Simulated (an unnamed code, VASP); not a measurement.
## One calculation of Cs, two programs

Contents of INCAR:

```
PREC = Accurate
ENCUT = 600
EDIFF = 1E-6
ISMEAR = -1
SIGMA = 0.1
LREAL = F
LASPH = T
NELM = 80
ALGO = Normal
ISIF = 3
LWAVE = F
LCHARG = F
GGA = RP
IBRION = 2
NSW = 80
EDIFFG = -0.01
```

Contents of KPOINTS:

```
Automatic mesh
0
Gamma
  7 7 7
```

POSCAR

```
Cs
1.0
    4.9225963477      0.0000000000      0.0000000000
    0.0000000000      4.9225963477      0.0000000000
    0.0000000000      0.0000000000      4.9225963477
Cs
1
Direct
    0.0000000000      0.0000000000      0.0000000000
```

Input for the unnamed code:

```yaml
crystal:
  lattice:
    - [4.9225963477, 0.0, 0.0]
    - [0.0, 4.9225963477, 0.0]
    - [0.0, 0.0, 4.9225963477]
  atoms:
    - { symbol: Cs, position: [0.0, 0.0, 0.0] }
hamiltonian:
  xc: rpbe
  pseudopotentials:
    kind: paw
    paw:
      Cs: "pseudopotentials/Cs.paw"
basis:
  ecutwfc: 420
  fft_grid_basis: typed
kpoints:
  mp_grid: { grid: [7, 7, 7], shift: [0, 0, 0] }
magnetization:
  spin_polarized: false
scf:
  occupations: { method: fermi_dirac, width: 0.1 }
relax:
  max_steps: 60
  f_tol: 0.01
  cell: {}
```

Alike in both runs: task relaxation of cell and atoms; functional RPBE; k mesh 7 × 7 × 7; occupations fermi-dirac, width 0.1 eV; no spin polarisation.

|  | VASP | unnamed code |
| --- | --- | --- |
| version | VASP 6.6.1 | unnamed code |
| potentials or method | VASP PAW PBE potentials, release 64 (Cs_sv), cutoff 600 eV | plane waves (420 eV) with PAW, scalar-relativistic |
| valence electrons in the cell | 9 | 9 |

```tsv
	VASP	unnamed code	unnamed code less VASP
relaxed volume (Å³/atom)	143.85	142.97	-0.879
relaxed cell length with the largest relative difference (Å)	5.240	5.229	-0.0107
```

VASP's potentials were made for PBE, not for RPBE.

Spin-orbit coupling is off throughout. Noted on VASP's run: the volume moved by over 15 %.

Run times:

- unnamed code: 3.1 s of wall time on 2 threads of an Arm Neoverse V2, started by `dft run input.yaml --threads 2 --pin off --max-ram 5120MiB --backend cpu --events-out ev --progress --plain --runs-dir out`.

Each time is that of a single run on a host shared with other jobs, which can slow it. The unnamed code's time covers its whole relaxation, of 5 steps. The unnamed code was a development build.
